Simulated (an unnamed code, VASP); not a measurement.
# One calculation of ScAl3, two programs

```
CELL_PARAMETERS angstrom
-4.07130 0.00000 -4.07130
0.00000 -4.07130 -4.07130
-4.07130 -4.07130 0.00000
ATOMIC_POSITIONS crystal
Sc 0.00000 0.00000 0.00000
Sc 0.50000 0.50000 0.50000
Al 0.99447 0.50553 0.50553
Al 0.50553 0.99447 0.99447
Al 0.99447 0.50553 0.99447
Al 0.50553 0.99447 0.50553
Al 0.48895 0.48895 0.01105
Al 0.01105 0.01105 0.48895
```

Change from the starting cell: mode 4 (152.5 1/cm) frozen in, largest displacement +0.090 Å.

Alike in both runs: task single point; functional PBEsol; k mesh 10 × 10 × 10; occupations gaussian, width 0.15 eV; no spin polarisation.

|  | VASP | unnamed code |
| --- | --- | --- |
| version | VASP 6.6.1 | unnamed code |
| potentials or method | VASP PAW PBE potentials, release 64 (Sc_sv, Al) | scalar-relativistic, plane waves, PAW |
| plane-wave cutoff (eV) | 520 | 420 |
| valence electrons in the cell | 40 | 40 |

|  | VASP | unnamed code | unnamed code less VASP |
| --- | --- | --- | --- |
| gap on the k mesh at the Fermi level (eV) | none | none | - |
| pressure (GPa) | 0.2 | 0.1 | -0.12 |
| traceless stress, the component that is largest in VASP (GPa) | -0.12 | -0.12 | +0.001 |
| rms of the force components (eV/Å) | 0.074 | 0.074 | -0.0003 |

VASP's potentials were made for PBE, not for PBEsol. Atom by atom the forces differ by 0.000 eV/Å (rms over components). A gap of «none» marks a metal or a gap that the smearing closes. The functional is the same, so the differences come from potentials, cutoffs and numerics.

Cost of the runs:

|  | VASP | unnamed code |
| --- | --- | --- |
| wall time | not given | 11 s |
| run on | 1 core | 2 threads |
| processor | Intel Xeon Platinum 8488C (Sapphire Rapids) | Arm Neoverse V2 |
| launch command | `mpirun -np 1 vasp_std > vasp.out` | `dft run input.yaml --threads 2 --pin off --max-ram 5120MiB --backend cpu --events-out ev --progress --plain --runs-dir out` |

Each run was timed once on a shared host, so it is rough. A run may also have computed things that aren't shown. The unnamed code was a development build. These times show the scale of the cost.
